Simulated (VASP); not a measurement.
# SnSe2 in VASP: notebook

Aim: see how the results for SnSe2 move with the level of theory and the settings. Levels: r2SCAN, PBE. Tasks: single point.

Everything below comes from runs of VASP 6.6.1. Logs are shortened: lines on timing, memory, paths and dates and some standing lists are left out, and cuts for length are marked.

## 1. The cell of the first run

The cell holds a slab with vacuum, 3 atoms: a = 3.989 Å, b = 3.989 Å, c = 30.065 Å, α = 90.00°, β = 90.00°, γ = 120.00°.

## 2. Single point, r2SCAN (strain +4.0%)

POSCAR reads:

```
SnSe2
1.0
    3.9886010530      0.0000000000      0.0000000000
   -1.9943005265      3.4542298374      0.0000000000
    0.0000000000      0.0000000000     30.0650267632
Sn Se
1 2
Direct
    0.0000000000      0.0000000000      0.2993511388
    0.3333333333      0.6666666667      0.3499932602
    0.6666666667      0.3333333333      0.2487090174
```

INCAR.step1 reads:

```
SYSTEM = SnSe2
ALGO = Normal
DIPOL = 0.5 0.5 0.299
EDIFF = 1E-4
ENCUT = 520
GGA = PE
IDIPOL = 3
ISMEAR = 0
LASPH = .TRUE.
LCHARG = .FALSE.
LDIPOL = .TRUE.
LREAL = .FALSE.
LWAVE = .TRUE.
NBANDS = 20
NELM = 60
PREC = Accurate
SIGMA = 0.01
```

INCAR.step2 reads:

```
SYSTEM = SnSe2
ALGO = Normal
DIPOL = 0.5 0.5 0.299
EDIFF = 1E-6
ENCUT = 520
IDIPOL = 3
ISIF = 2
ISMEAR = 0
ISTART = 1
LASPH = .TRUE.
LCHARG = .FALSE.
LDIPOL = .TRUE.
LMIXTAU = .TRUE.
LREAL = .FALSE.
LWAVE = .FALSE.
METAGGA = R2SCAN
NBANDS = 20
NELM = 60
PREC = Accurate
SIGMA = 0.01
```

KPOINTS reads:

```
k-points
0
G
  12 12 1
  0 0 0
```

Potentials or basis: VASP PAW PBE potentials, release 64 (Sn_d, Se).

The run is started by

```bash
$ cat potpaw_PBE.64/Sn_d/POTCAR potpaw_PBE.64/Se/POTCAR > POTCAR
$ cp INCAR.step1 INCAR
$ mpirun -np 1 vasp_std > vasp.out
$ cp INCAR.step2 INCAR
$ mpirun -np 1 vasp_std > vasp.out
```

OUTCAR:

```text
SYSTEM = SnSe2
   EDIFF = 1E-6
   ENCUT = 520
   ISIF = 2
   ISMEAR = 0
   ISTART = 1
   LASPH = .TRUE.
   LREAL = .FALSE.
   METAGGA = R2SCAN
   NELM = 60
   PREC = Accurate

 ion  position               nearest neighbor table
   1  0.000  0.000  0.299-   3 2.76   2 2.76   3 2.76   2 2.76   3 2.76   2 2.76
   2  0.333  0.667  0.350-   1 2.76   1 2.76   1 2.76
   3  0.667  0.333  0.249-   1 2.76   1 2.76   1 2.76

  LATTYP: Found a hexagonal cell.
 ALAT       =     3.9886010530
 C/A-ratio  =     7.5377372577

  Lattice vectors:

 A1 = (   3.9886010530,   0.0000000000,   0.0000000000)
 A2 = (  -1.9943005265,   3.4542298374,   0.0000000000)
 A3 = (   0.0000000000,   0.0000000000,  30.0650267632)

Analysis of symmetry for initial positions (statically):
=====================================================================
 Subroutine PRICEL returns:
 Original cell was already a primitive cell.

 Routine SETGRP: Setting up the symmetry group for a
 hexagonal supercell.

 Subroutine GETGRP returns: Found 12 space group operations
 (whereof  6 operations were pure point group operations)
 out of a pool of 24 trial point group operations.

The static configuration has the point symmetry C_3v.
 The point group associated with its full space group is D_3d.

Analysis of symmetry for dynamics (positions and initial velocities):
=====================================================================
 Subroutine PRICEL returns:
 Original cell was already a primitive cell.

 Routine SETGRP: Setting up the symmetry group for a
 hexagonal supercell.

 Subroutine GETGRP returns: Found 12 space group operations
 (whereof  6 operations were pure point group operations)
 out of a pool of 24 trial point group operations.

The dynamic configuration has the point symmetry C_3v.
 The point group associated with its full space group is D_3d.

 Subroutine INISYM returns: Found 12 space group operations
 (whereof  6 operations are pure point group operations),
 and found     1 'primitive' translations

----------------------------------------------------------------------------------------

                                     Primitive cell

  volume of cell :     414.2223

  direct lattice vectors                    reciprocal lattice vectors
     3.988601053  0.000000000  0.000000000     0.250714470  0.144750067  0.000000000
    -1.994300527  3.454229837  0.000000000     0.000000000  0.289500134  0.000000000
     0.000000000  0.000000000 30.065026763     0.000000000  0.000000000  0.033261238

  length of vectors
     3.988601053  3.988601053 30.065026763     0.289500134  0.289500134  0.033261238

  position of ions in fractional coordinates (direct lattice)
     0.000000000  0.000000000  0.299351139
     0.333333333  0.666666667  0.349993260
     0.666666667  0.333333333  0.248709017

  ion indices of the primitive-cell ions
   primitive index   ion index
                 1           1
                 2           2
                 3           3

----------------------------------------------------------------------------------------

 KPOINTS: k-points

Automatic generation of k-mesh.
 Grid dimensions read from file:
 generate k-points for:   12   12    1

 Generating k-lattice:

  Cartesian coordinates                     Fractional coordinates (reciprocal lattice)
     0.020892873  0.012062506  0.000000000     0.083333333  0.000000000  0.000000000
     0.000000000  0.024125011  0.000000000     0.000000000  0.083333333  0.000000000
     0.000000000  0.000000000  0.033261238     0.000000000  0.000000000  1.000000000

  Length of vectors
     0.024125011  0.024125011  0.033261238

  Shift w.r.t. Gamma in fractional coordinates (k-lattice)
     0.000000000  0.000000000  0.000000000

 Subroutine IBZKPT returns following result:
 ===========================================

 Found     19 irreducible k-points:

 Following reciprocal coordinates:
            Coordinates               Weight
  0.000000  0.000000  0.000000      1.000000
  0.083333  0.000000  0.000000      6.000000
  0.166667  0.000000  0.000000      6.000000
  0.250000  0.000000  0.000000      6.000000
  0.333333  0.000000  0.000000      6.000000
  0.416667  0.000000  0.000000      6.000000
[... 11 lines left out ...]
  0.333333  0.250000  0.000000     12.000000
  0.333333  0.333333  0.000000      2.000000
   k-points           NKPTS =     19   k-points in BZ     NKDIM =     19   number of bands    NBANDS=     20
   number of dos      NEDOS =    301   number of ions     NIONS =      3
   total plane-waves  NPLWV = 201600
   dimension x,y,z NGX =    30 NGY =   30 NGZ =  224
   dimension x,y,z NGXF=    60 NGYF=   60 NGZF=  448
   ions per type =               1   2
   NGX,Y,Z   is equivalent  to a cutoff of  12.50, 12.50, 12.39 a.u.
   NGXF,Y,Z  is equivalent  to a cutoff of  25.01, 25.01, 24.77 a.u.
 SYSTEM =  SnSe2
   PREC   = accura    normal or accurate (medium, high low for compatibility)
   ISTART =      1    job   : 0-new  1-cont  2-samecut
   ICHARG =      0    charge: 1-file 2-atom 10-const
   ISPIN  =      1    spin polarized calculation?
   LNONCOLLINEAR =      F non collinear calculations
   LSORBIT =      F    spin-orbit coupling
   LASPH  =      T    aspherical Exc in radial PAW
   ENCUT  =  520.0 eV  38.22 Ry    6.18 a.u.   7.42  7.42 55.90*2*pi/ulx,y,z
   NELM   =     60;   NELMIN=  2; NELMDL=  0     # of ELM steps
   EDIFF  = 0.1E-05   stopping-criterion for ELM
   LREAL  =      F    real-space projection
   EDIFFG = 0.1E-04   stopping-criterion for IOM
   NSW    =      0    number of steps for IOM
   IBRION =     -1    ionic relax: 0-MD 1-quasi-New 2-CG
   NFREE  =      0    steps in history (QN), initial steepest desc. (CG)
   ISIF   =      2    stress and relaxation
   ISYM   =      2    0-nonsym 1-usesym 2-fastsym
   POTIM  = 0.5000    time-step for ionic-motion
   TEBEG  =    0.0;   TEEND  =   0.0 temperature during run
   PSTRESS=    0.0 pullay stress
   NELECT =      26.0000    total number of electrons
   NUPDOWN=      -1.0000    fix difference up-down
   EMIN   =  10.00;   EMAX   =-10.00  energy-range for DOS
   EFERMI =   0.00;   METHOD = LEGACY
   ISMEAR =     0;   SIGMA  =   0.01  broadening in eV -4-tet -1-fermi 0-gaus
   EFERMI_NEDOS =   21; number of points for ismear=-14 and -15
   IALGO  =     38    algorithm
   IMIX   =      4    mixing-type and parameters
     AMIX     =   0.40;   BMIX     =  1.00
     AMIX_MAG =   1.60;   BMIX_MAG =  1.00
  volume/ion in A,a.u.               =     138.07       931.77
  Fermi-wavevector in a.u.,A,eV,Ry     =   0.650611  1.229477  5.759276  0.423295
  Thomas-Fermi vector in A             =   1.719945
   LORBIT       =      0    0 simple, 1 ext, 2 COOP (PROOUT), +10 PAW based schemes
   METAGGA = R2SCAN    functional components
   LHFCALC =     F    Hartree Fock is set to
   AEXX    =    0.0000 exact exchange contribution
   IVDW    =     0    specifies the selected vdW correction
   LEPSILON=     F    determine dielectric tensor
   LRPA    =     F    only Hartree local field effects (RPA)
 non-spin polarized calculation
 Gauss-broadening in eV      SIGMA  =   0.01
  energy-cutoff  :      520.00
  volume of cell :      414.22
 maximum number of plane-waves:     11229
 NGX is ok and might be reduce to    30
   NGX = 15   NGY = 15   NGZ =111

 dipolmoment           0.000000      0.000000      0.000001 electrons x Angstroem

 number of electron      26.0000002 magnetization

 dipolmoment           0.000000      0.000000     -0.000001 electrons x Angstroem

 Free energy of the ion-electron system (eV)
  ---------------------------------------------------
  ext. energy  EPLUGINS =         0.00000000
  ---------------------------------------------------
  free energy    TOTEN  =       -54.49034557 eV

  energy without entropy =      -54.49034557  energy(sigma->0) =      -54.49034557

 E-fermi :  -4.6873     XC(G=0):  -2.1572

 val. band max:       -4.7688975618   @ k =   0.1667   0.0000   0.0000
 cond. band min:      -3.5198848003   @ k =   0.5000   0.0000   0.0000
 fundamental gap:      1.2490127615
 Fermi energy:        -4.6873167400

 k-point     1 :       0.0000    0.0000    0.0000
  band No.  band energies     occupation
      1     -26.3606      2.00000
      2     -26.3606      2.00000
      3     -26.3274      2.00000
      4     -26.3133      2.00000
      5     -26.3133      2.00000
      6     -18.2291      2.00000
[... 12 lines left out ...]
     19       1.9055      0.00000
     20       2.1059      0.00000

 k-point     2 :       0.0833    0.0000    0.0000
  band No.  band energies     occupation
      1     -26.3634      2.00000
      2     -26.3596      2.00000
      3     -26.3261      2.00000
      4     -26.3138      2.00000
      5     -26.3125      2.00000
      6     -18.1692      2.00000
[... 12 lines left out ...]
     19       1.9712      0.00000
     20       2.2166      0.00000

 k-point     3 :       0.1667    0.0000    0.0000
  band No.  band energies     occupation
      1     -26.3713      2.00000
      2     -26.3571      2.00000
      3     -26.3231      2.00000
      4     -26.3146      2.00000
      5     -26.3098      2.00000
      6     -17.9942      2.00000
[... 12 lines left out ...]
     19       2.2578      0.00000
     20       2.5217      0.00000

 k-point     4 :       0.2500    0.0000    0.0000
  band No.  band energies     occupation
      1     -26.3824      2.00000
      2     -26.3546      2.00000
      3     -26.3220      2.00000
      4     -26.3124      2.00000
      5     -26.3052      2.00000
      6     -17.7206      2.00000
[... 12 lines left out ...]
     19       2.7187      0.00000
     20       2.9162      0.00000

 k-point     5 :       0.3333    0.0000    0.0000
  band No.  band energies     occupation
      1     -26.3935      2.00000
      2     -26.3530      2.00000
      3     -26.3236      2.00000
      4     -26.3075      2.00000
      5     -26.2996      2.00000
      6     -17.3839      2.00000
[... 12 lines left out ...]
     19       3.1436      0.00000
     20       3.3822      0.00000

 k-point     6 :       0.4167    0.0000    0.0000
  band No.  band energies     occupation
      1     -26.4018      2.00000
      2     -26.3524      2.00000
      3     -26.3251      2.00000
      4     -26.3034      2.00000
      5     -26.2950      2.00000
      6     -17.0541      2.00000
[... 12 lines left out ...]
     19       3.8661      0.00000
     20       4.1576      0.00000

 k-point     7 :       0.5000    0.0000    0.0000
  band No.  band energies     occupation
      1     -26.4048      2.00000
      2     -26.3522      2.00000
      3     -26.3257      2.00000
      4     -26.3018      2.00000
      5     -26.2933      2.00000
      6     -16.8856      2.00000
[... 12 lines left out ...]
     19       4.7373      0.00000
     20       4.8001      0.00000
[... 162 lines left out ...]
 k-point    15 :       0.3333    0.1667    0.0000
  band No.  band energies     occupation
      1     -26.3949      2.00000
      2     -26.3606      2.00000
      3     -26.3195      2.00000
      4     -26.3061      2.00000
      5     -26.2969      2.00000
      6     -16.9375      2.00000
[... 12 lines left out ...]
     19       4.0328      0.00000
     20       4.3802      0.00000

 k-point    16 :       0.4167    0.1667    0.0000
  band No.  band energies     occupation
      1     -26.3966      2.00000
      2     -26.3611      2.00000
      3     -26.3199      2.00000
      4     -26.3030      2.00000
      5     -26.2976      2.00000
      6     -16.7753      2.00000
[... 12 lines left out ...]
     19       4.7863      0.00000
     20       4.8321      0.00000

 k-point    17 :       0.2500    0.2500    0.0000
  band No.  band energies     occupation
      1     -26.3902      2.00000
      2     -26.3648      2.00000
      3     -26.3141      2.00000
      4     -26.3114      2.00000
      5     -26.2976      2.00000
      6     -16.9525      2.00000
[... 12 lines left out ...]
     19       3.3364      0.00000
     20       4.0880      0.00000

 k-point    18 :       0.3333    0.2500    0.0000
  band No.  band energies     occupation
      1     -26.3887      2.00000
      2     -26.3694      2.00000
      3     -26.3136      2.00000
      4     -26.3063      2.00000
      5     -26.3004      2.00000
      6     -16.7081      2.00000
[... 12 lines left out ...]
     19       4.1928      0.00000
     20       4.5801      0.00000

 k-point    19 :       0.3333    0.3333    0.0000
  band No.  band energies     occupation
      1     -26.3795      2.00000
      2     -26.3795      2.00000
      3     -26.3067      2.00000
      4     -26.3066      2.00000
      5     -26.3062      2.00000
      6     -16.5372      2.00000
[... 12 lines left out ...]
     19       4.3814      0.00000
     20       4.3814      0.00000

------------------------ aborting loop because EDIFF is reached ----------------------------------------

 vacuum level on the upper side and lower side of the slab       (xc-potential included)        -0.003        -0.003

  FORCE on cell =-STRESS in cart. coord.  units (eV):
  Direction    XX          YY          ZZ          XY          YZ          ZX
  --------------------------------------------------------------------------------------
  -------------------------------------------------------------------------------------
  Total       -2.3712053     -2.3712053      0.0316637      0.0000000      0.0000000      0.0000000
  in kB       -9.1716256     -9.1716256      0.1224726      0.0000000      0.0000000      0.0000000
  external PRESSURE =      -6.0735929 kB  Pullay stress =       0.0000000 kB

 VOLUME and BASIS-vectors are now :
 -----------------------------------------------------------------------------
  energy-cutoff  :      520.00
  volume of cell :      414.22
      direct lattice vectors                 reciprocal lattice vectors
     3.988601053  0.000000000  0.000000000     0.250714470  0.144750067  0.000000000
    -1.994300527  3.454229837  0.000000000     0.000000000  0.289500134  0.000000000
     0.000000000  0.000000000 30.065026763     0.000000000  0.000000000  0.033261238

 POSITION                                       TOTAL-FORCE (eV/Angst)
 -----------------------------------------------------------------------------------
      0.00000      0.00000      9.00000        -0.000000      0.000000      0.000000
     -0.00000      2.30282     10.52256        -0.000000      0.000000      0.017518
      1.99430      1.15141      7.47744         0.000000      0.000000     -0.017518
 -----------------------------------------------------------------------------------
    total drift:                               -0.000000      0.000001      0.000201

  FREE ENERGIE OF THE ION-ELECTRON SYSTEM (eV)
  ---------------------------------------------------
  free  energy   TOTEN  =       -54.4903455663 eV

  energy  without entropy=      -54.4903455663  energy(sigma->0) =      -54.49034557

 vacuum level on the upper side and lower side of the slab         1.911         1.911
```

It took 29 min on 1 thread of Intel Xeon 8259CL, shared host; peak memory 0.6 GiB.

Results:

```
Free energy            : -54.4903 eV
Largest force          : 0.018 eV/Å
Band gap on the k mesh : 1.25 eV (least direct gap 1.44 eV)
```

Forces in eV/Å, atoms in the order of the input:
```
Sn   0.000  0.000  0.000
Se   0.000  0.000  0.018
Se   0.000  0.000 -0.018
```

Caveat: the cell differs from its parent crystal (strain +4.0%); the PAW data sets were made with another functional, which shifts forces and pressure a little; spin-orbit coupling is left out, which moves the levels of the heavy elements.

## 3. Single point, PBE (strain +4.0%)

INCAR reads:

```
SYSTEM = SnSe2
PREC = Accurate ; ENCUT = 520
EDIFF = 1E-6 ; ISMEAR = -1
SIGMA = 0.02 ; LREAL = .False.
LASPH = .True. ; NELM = 100
ALGO = Normal ; ISIF = 2
LWAVE = .False. ; LCHARG = .False.
LDIPOL = .True. ; IDIPOL = 3
DIPOL = 0.5 0.5 0.299 ; GGA = PE
NBANDS = 20
```

KPOINTS reads:

```
Automatic mesh
0
Gamma
  12 12 1
  0 0 0
```

POSCAR is that of step 2.

Potentials or basis: VASP PAW PBE potentials, release 64 (Sn_d, Se).

The run is started by

```bash
$ cat potpaw_PBE.64/Sn_d/POTCAR potpaw_PBE.64/Se/POTCAR > POTCAR
$ mpirun -np 1 vasp_std > vasp.out
```

Wall time 2 min (1 thread of AMD EPYC 9R45 (Zen 5), shared host); peak memory 0.53 GiB.

It converged, with:

* Free energy: -11.8024 eV
* Largest force: 0.280 eV/Å
* Band gap on the k mesh: 0.97 eV (least direct gap 1.16 eV)

Forces in eV/Å, atoms in the order of the input:
```
Sn   0.000  0.000  0.000
Se   0.000  0.000  0.280
Se   0.000  0.000 -0.280
```

Levels at points of the mesh, in eV from the valence-band top:
| k point | band 10 | band 11 | band 12 | band 13 | band 14 | band 15 | band 16 | band 17 |
| --- | --- | --- | --- | --- | --- | --- | --- | --- |
| (0.00, 0.00, 0.00) | -0.55 | -0.47 | -0.16 | -0.16 | 1.30 | 2.84 | 4.47 | 4.47 |
| (0.50, 0.00, 0.00) | -2.17 | -1.75 | -0.28 | -0.19 | 0.97 | 4.17 | 5.95 | 6.04 |

Caveat: the cell differs from its parent crystal (strain +4.0%); spin-orbit coupling is left out, which moves the levels of the heavy elements.

## 4. Single point, r2SCAN (strain -4.0%)

POSCAR reads:

```
SnSe2
1.0
    3.6817855874      0.0000000000      0.0000000000
   -1.8408927937      3.1885198499      0.0000000000
    0.0000000000      0.0000000000     30.0650267632
Sn Se
1 2
Direct
    0.0000000000      0.0000000000      0.2993511388
    0.3333333333      0.6666666667      0.3532881762
    0.6666666667      0.3333333333      0.2454141014
```

INCAR.step1 reads:

```
SYSTEM = SnSe2
PREC = Accurate
ENCUT = 520
ISMEAR = 0
SIGMA = 0.01
LREAL = .FALSE.
LASPH = .TRUE.
NELM = 100
LDIPOL = .TRUE.
IDIPOL = 3
DIPOL = 0.5 0.5 0.299
NBANDS = 20
GGA = PE
ALGO = Normal
EDIFF = 1E-4
LWAVE = .TRUE.
LCHARG = .FALSE.
```

INCAR.step2 reads:

```
SYSTEM = SnSe2
PREC = Accurate
ENCUT = 520
EDIFF = 1E-7
ISMEAR = 0
SIGMA = 0.01
LREAL = .FALSE.
LASPH = .TRUE.
NELM = 100
ALGO = Normal
ISIF = 2
LWAVE = .FALSE.
LCHARG = .FALSE.
LDIPOL = .TRUE.
IDIPOL = 3
DIPOL = 0.5 0.5 0.299
METAGGA = R2SCAN
LMIXTAU = .TRUE.
NBANDS = 20
ISTART = 1
```

KPOINTS reads:

```
Automatic mesh
0
G
  12 12 1
  0 0 0
```

The run is started by

```bash
$ cat potpaw_PBE.64/Sn_d/POTCAR potpaw_PBE.64/Se/POTCAR > POTCAR
$ cp INCAR.step1 INCAR
$ mpirun -np 1 vasp_std > vasp.out
$ cp INCAR.step2 INCAR
$ mpirun -np 1 vasp_std > vasp.out
```

Wall time 9.3 min (1 thread of AMD EPYC 9R45 (Zen 5), shared host); peak memory 0.5 GiB.

The run converged. Its results:

* Free energy: -54.4626 eV
* Largest force: 0.020 eV/Å
* Band gap on the k mesh: 0.94 eV (least direct gap 1.44 eV)

Forces on the atoms (eV/Å):
```
Sn   0.000  0.000  0.000
Se   0.000  0.000  0.020
Se   0.000  0.000 -0.020
```

Levels at points of the mesh, in eV from the valence-band top:
```tsv
k point	band 9	band 10	band 11	band 12	band 13	band 14	band 15	band 16	band 17	band 18
(0.00, 0.00, 0.00)	-1.82	-0.47	-0.47	-0.04	-0.04	2.34	3.95	5.23	5.23	5.89
(0.50, 0.00, 0.00)	-5.12	-2.90	-2.44	-1.19	-0.50	0.94	4.51	5.39	5.74	6.19
```

Caveat: the cell differs from its parent crystal (strain -4.0%); the PAW data sets were made with another functional, which shifts forces and pressure a little; spin-orbit coupling is left out, which moves the levels of the heavy elements.

(Continued in part 2 of 2.)
